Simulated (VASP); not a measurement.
Write the native input for VASP 6.6.1 that does the following.

```yaml
Task: relaxation of cell and atoms
Functional: PBE
Potentials_or_basis: VASP PAW PBE potentials, release 64 (Sb, Bi_d, S)
Cutoff: 500 eV
k_mesh: 3 × 3 × 3
Occupations: gaussian, width 0.15 eV
Spin: no spin polarisation
Dipole_correction: no
Further_INCAR_settings: ALGO = Normal; EDIFF = 1e-07; IBRION = 2; EDIFFG = -0.08; NSW = 36; ISIF = 3
```

The structure of BiSbS4 lies in POSCAR:

```
BiSbS4
1.0
    2.3087440400      1.3329539900      7.5564244700
   -2.3087440400      1.3329539900      7.5564244700
    0.0000000000     -2.6659079900      7.5564244700
Sb Bi S
1 1 4
Direct
    0.5000000000      0.5000000000      0.5000000000
    0.0000000000      0.0000000000      0.0000000000
    0.3721972400      0.3721972400      0.3721972400
    0.8783423300      0.8783423300      0.8783423300
    0.1216576700      0.1216576700      0.1216576700
    0.6278027600      0.6278027600      0.6278027600
```

The cell was generated, and may not be a known phase.

One way to write it, as run:

INCAR

```
SYSTEM = BiSbS4
PREC = Accurate ; ENCUT = 500
EDIFF = 1E-7 ; ISMEAR = 0
SIGMA = 0.15 ; LREAL = .FALSE.
LASPH = .TRUE. ; NELM = 120
ALGO = Normal ; ISIF = 3
LWAVE = .FALSE. ; LCHARG = .FALSE.
GGA = PE ; IBRION = 2
NSW = 36 ; EDIFFG = -0.08
GGA_COMPAT = .FALSE. ; NELMIN = 4
```

KPOINTS

```
regular mesh
0
G
  3 3 3
  0 0 0
```

Potentials or basis: VASP PAW PBE potentials, release 64 (Sb, Bi_d, S).

The run is started by

```console
$ cat potpaw_PBE.64/Sb/POTCAR potpaw_PBE.64/Bi_d/POTCAR potpaw_PBE.64/S/POTCAR > POTCAR
$ mpirun -np 1 vasp_std > vasp.out
```

Results of the run:

| Property | Result |
| --- | --- |
| Relaxed volume | 24.37 Å³/atom |
| Relaxed cell | a = 8.245 Å, b = 8.245 Å, c = 8.245 Å, α = 32.79°, β = 32.79°, γ = 32.79° |
| Space group after relaxing (to 0.1 Å) | R-3m (No. 166) |
| Energy gained by relaxing | 50.4 meV/atom |
| Ionic steps | 10 |
| Pressure after relaxing | 0.0 GPa |
| Largest force after relaxing | 0.038 eV/Å |
| Band gap on the k mesh | zero (bands 22 and 23 overlap by 0.03 eV) |

Caveat: the k points lie up to 0.53 Å⁻¹ apart in the final cell; spin-orbit coupling is left out, which moves the levels of the heavy elements; the relaxation stopped at a loose force limit of 0.08 eV/Å, so its end isn't a converged minimum.

It took 8.3 min on 1 thread of Intel Xeon 8481C, on a shared host, peak memory 0.54 GiB.
